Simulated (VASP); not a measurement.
Here is a VASP 6.6.1 calculation.

Contents of POSCAR:

```
HfO2
1.0
    3.5538571115      0.0000000000      0.0000000000
    0.0000000000      3.5538571115      0.0000000000
    0.0000000000      0.0000000000      5.1692669530
Hf O
2 4
Direct
    0.5000000000      0.5000000000      0.5000000000
    0.0000000000      0.0000000000      0.0000000000
    0.0000000000      0.5000000000      0.6961635351
    0.5000000000      0.0000000000      0.8038364649
    0.5000000000      0.0000000000      0.3038364649
    0.0000000000      0.5000000000      0.1961635351
```

INCAR.step1

```
SYSTEM = HfO2
PREC = Accurate
ENCUT = 600
ISMEAR = 0
SIGMA = 0.02
LREAL = .FALSE.
LASPH = .TRUE.
NELM = 100
GGA = PE
ALGO = Normal
EDIFF = 1E-4
LWAVE = .TRUE.
LCHARG = .FALSE.
```

File INCAR.step2:

```
SYSTEM = HfO2
PREC = Accurate
ENCUT = 600
EDIFF = 1E-6
ISMEAR = 0
SIGMA = 0.02
LREAL = .FALSE.
LASPH = .TRUE.
NELM = 100
ALGO = Normal
ISIF = 3
LWAVE = .FALSE.
LCHARG = .FALSE.
METAGGA = R2SCAN
LMIXTAU = .TRUE.
IBRION = 2
NSW = 70
EDIFFG = -0.008
PSTRESS = 20.0
ISTART = 1
```

KPOINTS

```
Automatic mesh
0
G
  6 6 6
  0 0 0
```

Potentials or basis: VASP PAW PBE potentials, release 64 (Hf_pv, O).

Command:

```sh
$ cat potpaw_PBE.64/Hf_pv/POTCAR potpaw_PBE.64/O/POTCAR > POTCAR
$ cp INCAR.step1 INCAR
$ mpirun -np 1 vasp_std > vasp.out
$ cp INCAR.step2 INCAR
$ mpirun -np 1 vasp_std > vasp.out
```

(1) Predict the band gap on the k mesh.

(2) Predict the relaxed cell.

Results:

(1) 5.30 eV (least direct gap 5.38 eV).

(2) a = 3.551 Å, b = 3.551 Å, c = 5.146 Å, α = 90.00°, β = 90.00°, γ = 90.00°.

Caveat: the cell is relaxed towards a set pressure, so the run minimises the enthalpy, not the energy; spin-orbit coupling is left out, which moves the levels of the heavy elements.

Cost: the r2SCAN cell relaxation behind this (6 atoms in its input) took 13 min on one MPI rank of AMD EPYC 9R45 (Zen 5). The host was shared with other jobs.
